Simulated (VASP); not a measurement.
Here is a VASP 6.6.1 calculation.

Contents of INCAR:

```
SYSTEM = LiNbO3
PREC     = Accurate       ! precision mode
ENCUT    = 520            ! plane-wave cutoff, eV
EDIFF    = 1E-6           ! SCF threshold, eV
ISMEAR   = 0              ! smearing method
SIGMA    = 0.05           ! smearing width, eV
LREAL    = .FALSE.        ! projectors in reciprocal space
LASPH    = .TRUE.         ! aspherical terms in the spheres
NELM     = 60             ! most SCF steps
ALGO     = Normal         ! electronic algorithm
ISIF     = 2              ! what is computed and relaxed
LWAVE    = .FALSE.        ! write WAVECAR
LCHARG   = .FALSE.        ! write CHGCAR
GGA      = PE             ! functional
NBANDS   = 45             ! bands
```

The input KPOINTS:

```
regular mesh
0
G
  6 6 6
  0 0 0
```

The input POSCAR:

```
LiNbO3
1.0
    2.6115578418      1.5077836230      4.5982666595
   -2.6115578418      1.5077836230      4.5982666595
    0.0000000000     -3.0155672459      4.5982666595
Li Nb O
2 2 6
Direct
    0.2498465973      0.2500767014      0.2500767014
    0.7498465973      0.7500767014      0.7500767014
   -0.0005588697      0.0012573510     -0.0006984813
    0.4994411303      0.4993015187      0.5012573510
    0.1338258030      0.3599882868      0.7517942323
    0.7464115353      0.1365615283      0.3758102919
    0.3730745666      0.7517942323      0.1207395232
    0.8730745666      0.6207395232      0.2517942323
    0.2464115353      0.8758102919      0.6365615283
    0.6338258030      0.2517942323      0.8599882868
```

Potentials or basis: VASP PAW PBE potentials, release 64 (Li_sv, Nb_sv, O).

The run is started by

```sh
$ cat potpaw_PBE.64/Li_sv/POTCAR potpaw_PBE.64/Nb_sv/POTCAR potpaw_PBE.64/O/POTCAR > POTCAR
$ mpirun -np 1 vasp_std > vasp.out
```

**Question.** Predict the largest force.

**Answer.** 0.726 eV/Å.

**Question.** Estimate the band gap on the k mesh.

**Answer.** 2.50 eV, indirect (least direct gap 2.63 eV).

Forces on the atoms (eV/Å):
```
Li   0.009  0.004  0.000
Li   0.008  0.006  0.000
Nb   0.384 -0.271  0.002
Nb  -0.043  0.468  0.002
O   -0.487  0.224  0.311
O    0.381  0.200 -0.585
O   -0.070 -0.531  0.272
O   -0.495  0.204  0.272
O    0.363  0.230 -0.585
O   -0.049 -0.533  0.311
```

Caveat: the cell differs from its parent crystal (mode 26 (493.0 1/cm) frozen in, largest displacement +0.050 Å). A k mesh can miss the band edges.

Cost: the PBE single point behind this (10 atoms in its input) took 5.8 min of wall time on one MPI rank of Intel Xeon 6975P-C (Granite Rapids). The host was shared, so the time is rough.
